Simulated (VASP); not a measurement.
# LiH (P3m1) in VASP: notebook

Runs on LiH. Level: PBEsol. Tasks: single point.

All numbers are computed with VASP 6.6.1; they aren't measurements. Logs are shortened: lines on timing, memory, paths and dates and some standing lists are left out, and cuts for length are marked.

### Step 1. The cell of the first run

It takes space group P3m1 (No. 156, trigonal). The conventional cell has a = 2.814 Å, b = 2.814 Å, c = 13.634 Å, α = 90.00°, β = 90.00°, γ = 120.00°. Li (site symmetry 3m) has 6 H at 1.99 Å within 2.6 Å. Within 2.6 Å of Li (site symmetry 3m) lie 6 H at 1.99 Å. Within 2.6 Å of Li (site symmetry 3m) lie 6 H at 1.99 Å. Within 2.7 Å of Li (site symmetry 3m) lie 6 H at 1.99 Å and 3 Li at 2.69 Å. Within 2.6 Å of Li (site symmetry 3m) lie 6 H at 1.99 Å. Within 2.5 Å of Li (site symmetry 3m) lie 6 H at 1.91 to 1.99 Å. Within 2.6 Å of H (site symmetry 3m) lie 6 Li at 1.99 Å. H (site symmetry 3m) has 6 Li at 1.99 Å and 3 H at 2.69 Å within 2.7 Å.

### Step 2. Single point, PBEsol (the distance across one plane changed)

Contents of INCAR:

```
PREC = Accurate
ENCUT = 520
EDIFF = 1E-6
ISMEAR = 0
SIGMA = 0.05
LREAL = False
LASPH = True
NELM = 100
ALGO = Normal
ISIF = 2
LWAVE = False
LCHARG = False
GGA = PS
NBANDS = 24
```

Contents of KPOINTS:

```
Automatic mesh
0
Gamma
  9 9 2
```

Contents of POSCAR:

```
LiH
1.0
    1.9895719486     -1.9895719486      0.0000000000
    1.9895719486      0.0000000000     -1.9895719486
    7.8716852538      7.8716852538      7.8716852538
Li H
6 6
Direct
    1.0000000000      0.0000000000      0.3791256671
    0.3333333333      0.3333333333      0.2106253706
    0.6666666667      0.6666666667      0.5476259635
    1.0000000000      1.0000000000      0.8846265565
    0.3333333333      0.3333333333      0.7161262600
    0.6666666667      0.6666666667      0.0421250741
    0.6666666667      0.6666666667      0.2948755188
    0.0000000000      0.0000000000      0.1263752224
    0.3333333333      0.3333333333      0.4633758153
    0.6666666667      0.6666666667      0.8003764083
    1.0000000000      1.0000000000      0.6318761118
    0.3333333333      0.3333333333      0.9688767047
```

Potentials or basis: VASP PAW PBE potentials, release 64 (Li_sv, H).

Run with:

```console
> cat potpaw_PBE.64/Li_sv/POTCAR potpaw_PBE.64/H/POTCAR > POTCAR
> mpirun -np 1 vasp_std > vasp.out
```

OUTCAR:

```text
PREC = Accurate
   ENCUT = 520
   EDIFF = 1E-6
   ISMEAR = 0
   LREAL = False
   LASPH = True
   NELM = 100
   ISIF = 2
   GGA = PS

 ion  position               nearest neighbor table
   1  0.000  0.000  0.379-
   2  0.333  0.333  0.211-
   3  0.667  0.667  0.548-
   4  0.000  0.000  0.885-
   5  0.333  0.333  0.716-
   6  0.667  0.667  0.042-
   7  0.667  0.667  0.295-
   8  0.000  0.000  0.126-
   9  0.333  0.333  0.463-
  10  0.667  0.667  0.800-
  11  0.000  0.000  0.632-
  12  0.333  0.333  0.969-

  LATTYP: Found a hexagonal cell.
 ALAT       =     2.8136796330
 C/A-ratio  =     4.8456685121

  Lattice vectors:

 A1 = (  -1.9895719486,   0.0000000000,   1.9895719486)
 A2 = (   1.9895719486,  -1.9895719486,   0.0000000000)
 A3 = (   7.8716852538,   7.8716852538,   7.8716852538)

Analysis of symmetry for initial positions (statically):
=====================================================================
 Subroutine PRICEL returns:
 Original cell was already a primitive cell.

 Routine SETGRP: Setting up the symmetry group for a
 hexagonal supercell.

 Subroutine GETGRP returns: Found  6 space group operations
 (whereof  6 operations were pure point group operations)
 out of a pool of 24 trial point group operations.

The static configuration has the point symmetry C_3v.

Analysis of symmetry for dynamics (positions and initial velocities):
=====================================================================
 Subroutine PRICEL returns:
 Original cell was already a primitive cell.

 Routine SETGRP: Setting up the symmetry group for a
 hexagonal supercell.

 Subroutine GETGRP returns: Found  6 space group operations
 (whereof  6 operations were pure point group operations)
 out of a pool of 24 trial point group operations.

The dynamic configuration has the point symmetry C_3v.

 Subroutine INISYM returns: Found  6 space group operations
 (whereof  6 operations are pure point group operations),
 and found     1 'primitive' translations

----------------------------------------------------------------------------------------

                                     Primitive cell

  volume of cell :      93.4778

  direct lattice vectors                    reciprocal lattice vectors
     1.989571949 -1.989571949  0.000000000     0.167540226 -0.335080451  0.167540226
     1.989571949  0.000000000 -1.989571949     0.167540226  0.167540226 -0.335080451
     7.871685254  7.871685254  7.871685254     0.042345867  0.042345867  0.042345867

  length of vectors
     2.813679633  2.813679633 13.634158801     0.410388064  0.410388064  0.073345192

  position of ions in fractional coordinates (direct lattice)
     0.000000000  0.000000000  0.379125667
     0.333333333  0.333333333  0.210625371
     0.666666667  0.666666667  0.547625964
     0.000000000  0.000000000  0.884626557
     0.333333333  0.333333333  0.716126260
     0.666666667  0.666666667  0.042125074
     0.666666667  0.666666667  0.294875519
     0.000000000  0.000000000  0.126375222
     0.333333333  0.333333333  0.463375815
     0.666666667  0.666666667  0.800376408
     0.000000000  0.000000000  0.631876112
     0.333333333  0.333333333  0.968876705

  ion indices of the primitive-cell ions
   primitive index   ion index
                 1           1
                 2           2
                 3           3
                 4           4
                 5           5
                 6           6
                 7           7
                 8           8
                 9           9
                10          10
                11          11
                12          12

----------------------------------------------------------------------------------------

 KPOINTS: Automatic mesh

Automatic generation of k-mesh.
 Grid dimensions read from file:
 generate k-points for:    9    9    2

 Generating k-lattice:

  Cartesian coordinates                     Fractional coordinates (reciprocal lattice)
     0.018615581 -0.037231161  0.018615581     0.111111111  0.000000000  0.000000000
     0.018615581  0.018615581 -0.037231161     0.000000000  0.111111111  0.000000000
     0.021172933  0.021172933  0.021172933     0.000000000  0.000000000  0.500000000

  Length of vectors
     0.045598674  0.045598674  0.036672596

  Shift w.r.t. Gamma in fractional coordinates (k-lattice)
     0.000000000  0.000000000  0.000000000

 Subroutine IBZKPT returns following result:
 ===========================================

 Found     24 irreducible k-points:

 Following reciprocal coordinates:
            Coordinates               Weight
  0.000000  0.000000  0.000000      1.000000
  0.111111  0.000000  0.000000      6.000000
  0.222222  0.000000  0.000000      6.000000
  0.333333  0.000000  0.000000      6.000000
  0.444444  0.000000  0.000000      6.000000
  0.222222  0.111111 -0.000000      6.000000
[... 16 lines left out ...]
 -0.444444  0.222222  0.500000     12.000000
 -0.333333  0.333333  0.500000      2.000000
   k-points           NKPTS =     24   k-points in BZ     NKDIM =     24   number of bands    NBANDS=     24
   number of dos      NEDOS =    301   number of ions     NIONS =     12
   total plane-waves  NPLWV =  62208
   dimension x,y,z NGX =    24 NGY =   24 NGZ =  108
   dimension x,y,z NGXF=    48 NGYF=   48 NGZF=  216
   ions per type =               6   6
   NGX,Y,Z   is equivalent  to a cutoff of  14.18, 14.18, 13.17 a.u.
   NGXF,Y,Z  is equivalent  to a cutoff of  28.36, 28.36, 26.34 a.u.
 SYSTEM =  unknown system
   PREC   = accura    normal or accurate (medium, high low for compatibility)
   ISTART =      0    job   : 0-new  1-cont  2-samecut
   ICHARG =      2    charge: 1-file 2-atom 10-const
   ISPIN  =      1    spin polarized calculation?
   LNONCOLLINEAR =      F non collinear calculations
   LSORBIT =      F    spin-orbit coupling
   LASPH  =      T    aspherical Exc in radial PAW
   ENCUT  =  520.0 eV  38.22 Ry    6.18 a.u.   5.23  5.23 25.35*2*pi/ulx,y,z
   NELM   =    100;   NELMIN=  2; NELMDL= -5     # of ELM steps
   EDIFF  = 0.1E-05   stopping-criterion for ELM
   LREAL  =      F    real-space projection
   EDIFFG = 0.1E-04   stopping-criterion for IOM
   NSW    =      0    number of steps for IOM
   IBRION =     -1    ionic relax: 0-MD 1-quasi-New 2-CG
   NFREE  =      0    steps in history (QN), initial steepest desc. (CG)
   ISIF   =      2    stress and relaxation
   ISYM   =      2    0-nonsym 1-usesym 2-fastsym
   POTIM  = 0.5000    time-step for ionic-motion
   TEBEG  =    0.0;   TEEND  =   0.0 temperature during run
   PSTRESS=    0.0 pullay stress
   NELECT =      24.0000    total number of electrons
   NUPDOWN=      -1.0000    fix difference up-down
   EMIN   =  10.00;   EMAX   =-10.00  energy-range for DOS
   EFERMI =   0.00;   METHOD = LEGACY
   ISMEAR =     0;   SIGMA  =   0.05  broadening in eV -4-tet -1-fermi 0-gaus
   EFERMI_NEDOS =   21; number of points for ismear=-14 and -15
   IALGO  =     38    algorithm
   IMIX   =      4    mixing-type and parameters
     AMIX     =   0.40;   BMIX     =  1.00
     AMIX_MAG =   1.60;   BMIX_MAG =  1.00
  volume/ion in A,a.u.               =       7.79        52.57
  Fermi-wavevector in a.u.,A,eV,Ry     =   1.040501  1.966262 14.730242  1.082642
  Thomas-Fermi vector in A             =   2.175080
   LORBIT       =      0    0 simple, 1 ext, 2 COOP (PROOUT), +10 PAW based schemes
   GGA     = PS    functional components
   LHFCALC =     F    Hartree Fock is set to
   AEXX    =    0.0000 exact exchange contribution
   IVDW    =     0    specifies the selected vdW correction
   LEPSILON=     F    determine dielectric tensor
   LRPA    =     F    only Hartree local field effects (RPA)
 non-spin polarized calculation
 Gauss-broadening in eV      SIGMA  =   0.05
  energy-cutoff  :      520.00
  volume of cell :       93.48
 maximum number of plane-waves:      2537
 NGX is ok and might be reduce to    24

 number of electron      23.9999996 magnetization

 Free energy of the ion-electron system (eV)
  ---------------------------------------------------
  ext. energy  EPLUGINS =         0.00000000
  ---------------------------------------------------
  free energy    TOTEN  =       -36.68968890 eV

  energy without entropy =      -36.68968890  energy(sigma->0) =      -36.68968890

 E-fermi :   0.5443     XC(G=0):  -8.7177

 val. band max:        0.2488636688   @ k =  -0.4444   0.1111   0.0000
 cond. band min:       3.2564755901   @ k =  -0.4444   0.1111   0.0000
 fundamental gap:      3.0076119213
 Fermi energy:         0.5443434115

 k-point     1 :       0.0000    0.0000    0.0000
  band No.  band energies     occupation
      1     -43.5132      2.00000
      2     -43.4233      2.00000
      3     -43.3534      2.00000
      4     -43.2854      2.00000
      5     -43.2385      2.00000
      6     -43.2084      2.00000
[... 16 lines left out ...]
     23      16.5729      0.00000
     24      16.6816      0.00000

 k-point     2 :       0.1111    0.0000    0.0000
  band No.  band energies     occupation
      1     -43.5088      2.00000
      2     -43.4192      2.00000
      3     -43.3493      2.00000
      4     -43.2814      2.00000
      5     -43.2340      2.00000
      6     -43.2052      2.00000
[... 16 lines left out ...]
     23      15.1040      0.00000
     24      15.2160      0.00000
[... 565 lines left out ...]
     23       9.3406      0.00000
     24       9.4997      0.00000

 k-point    24 :      -0.3333    0.3333    0.5000
  band No.  band energies     occupation
      1     -43.4699      2.00000
      2     -43.3832      2.00000
      3     -43.3138      2.00000
      4     -43.2457      2.00000
      5     -43.1916      2.00000
      6     -43.1794      2.00000
[... 16 lines left out ...]
     23       7.4653      0.00000
     24       7.6157      0.00000

------------------------ aborting loop because EDIFF is reached ----------------------------------------

  FORCE on cell =-STRESS in cart. coord.  units (eV):
  Direction    XX          YY          ZZ          XY          YZ          ZX
  --------------------------------------------------------------------------------------
  -------------------------------------------------------------------------------------
  Total        0.1755687      0.1755687      0.1755687      0.1844073      0.1844073      0.1844073
  in kB        3.0091877      3.0091877      3.0091877      3.1606793      3.1606793      3.1606793
  external PRESSURE =       3.0091877 kB  Pullay stress =       0.0000000 kB

 VOLUME and BASIS-vectors are now :
 -----------------------------------------------------------------------------
  energy-cutoff  :      520.00
  volume of cell :       93.48
      direct lattice vectors                 reciprocal lattice vectors
     1.989571949 -1.989571949  0.000000000     0.167540226 -0.335080451  0.167540226
     1.989571949  0.000000000 -1.989571949     0.167540226  0.167540226 -0.335080451
     7.871685254  7.871685254  7.871685254     0.042345867  0.042345867  0.042345867

 POSITION                                       TOTAL-FORCE (eV/Angst)
 -----------------------------------------------------------------------------------
      2.98436      2.98436      2.98436        -0.016661     -0.016661     -0.016661
      2.98436      0.99479      0.99479        -0.018171     -0.018171     -0.018171
      6.96350      2.98436      2.98436        -0.017840     -0.017840     -0.017840
      6.96350      6.96350      6.96350        -0.095132     -0.095132     -0.095132
      6.96350      4.97393      4.97393        -0.018535     -0.018535     -0.018535
      2.98436     -0.99479     -0.99479         0.234735      0.234735      0.234735
      4.97393      0.99479      0.99479         0.018589      0.018589      0.018589
      0.99479      0.99479      0.99479         0.024179      0.024179      0.024179
      4.97393      2.98436      2.98436         0.017402      0.017402      0.017402
      8.95307      4.97393      4.97393         0.019338      0.019338      0.019338
      4.97393      4.97393      4.97393         0.017132      0.017132      0.017132
      8.95307      6.96350      6.96350        -0.165037     -0.165037     -0.165037
 -----------------------------------------------------------------------------------
    total drift:                               -0.000245     -0.000245     -0.000245

  FREE ENERGIE OF THE ION-ELECTRON SYSTEM (eV)
  ---------------------------------------------------
  free  energy   TOTEN  =       -36.6896889026 eV

  energy  without entropy=      -36.6896889026  energy(sigma->0) =      -36.68968890
```

Wall time 56 s (1 thread of Oxide Virtual Turin-like, shared host); peak memory 0.2 GiB.

What came out:

```
Free energy            : -36.6897 eV
Largest force          : 0.407 eV/Å
Band gap on the k mesh : 3.01 eV
```

Forces on the atoms (eV/Å):
```
Li  -0.017 -0.017 -0.017
Li  -0.018 -0.018 -0.018
Li  -0.018 -0.018 -0.018
Li  -0.095 -0.095 -0.095
Li  -0.019 -0.019 -0.019
Li   0.235  0.235  0.235
H    0.019  0.019  0.019
H    0.024  0.024  0.024
H    0.017  0.017  0.017
H    0.019  0.019  0.019
H    0.017  0.017  0.017
H   -0.165 -0.165 -0.165
```

Levels at points of the mesh, in eV from the valence-band top:
```
           k point  band 8  band 9  band 10  band 11  band 12  band 13  band 14  band 15  band 16  band 17
(0.00, 0.00, 0.00)   -5.14   -5.05    -3.78    -3.69    -2.64     4.91     7.37     7.52    12.79    12.93
(0.00, 0.00, 0.50)   -5.41   -4.53    -4.46    -3.06    -2.91     5.52     5.71     9.90    10.04    13.84
```

Caveat: the cell differs from its parent crystal (the distance across one plane changed); the cutoff is under 1.25 times the usual one of these potentials, so pressure, stress and relaxed cells hold a basis-set (Pulay) error; the PAW data sets were made with another functional, which shifts forces and pressure a little. A k mesh can miss the band edges.

(Part 1 of 2 ends here.)
